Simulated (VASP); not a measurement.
Set up this calculation in VASP 6.6.1, as the native input.

```yaml
Task: single point
Functional: PBE
Potentials_or_basis: VASP PAW PBE potentials, release 64 (Os, Sb)
Cutoff: 600 eV
k_mesh: 12 × 12 × 12
Occupations: fermi-dirac, width 0.05 eV
Spin: no spin polarisation
Dipole_correction: no
Further_INCAR_settings: ALGO = Normal; EDIFF = 1e-06; NBANDS = 14
```

The structure of SbOs (CsCl type) lies in POSCAR:

```
SbOs
1.0
    3.2920467046      0.0000000000      0.0000000000
    0.0000000000      3.2920467046      0.0000000000
    0.0000000000      0.0000000000      3.2920467046
Os Sb
1 1
Direct
    0.0000000000      0.0000000000      0.0000000000
    0.5000000000      0.5000000000      0.5000000000
```

These files were run (other wordings do the same):

INCAR

```
ALGO = Normal
EDIFF = 1E-6
ENCUT = 600
GGA = PE
GGA_COMPAT = False
ISIF = 2
ISMEAR = -1
LASPH = True
LCHARG = False
LREAL = False
LWAVE = False
NBANDS = 14
NELM = 120
PREC = Accurate
SIGMA = 0.05
```

KPOINTS

```
k-points
0
Gamma
  12 12 12
```

Potentials or basis: VASP PAW PBE potentials, release 64 (Os, Sb).

Run with:

```bash
$ cat potpaw_PBE.64/Os/POTCAR potpaw_PBE.64/Sb/POTCAR > POTCAR
$ mpirun -np 1 vasp_std > vasp.out
```

Results of the run:

```yaml
Pressure: 0.0 GPa
Band_gap_on_the_k_mesh: zero (an odd number of electrons rules out a gap without spin polarisation)
```

Caveat: spin-orbit coupling is left out, which moves the levels of the heavy elements; an odd number of electrons without spin polarisation forces a metal; a magnetic or distorted state may lie lower.

It used 47 s of CPU time on 1 thread of Intel Xeon 8481C, on a shared host.
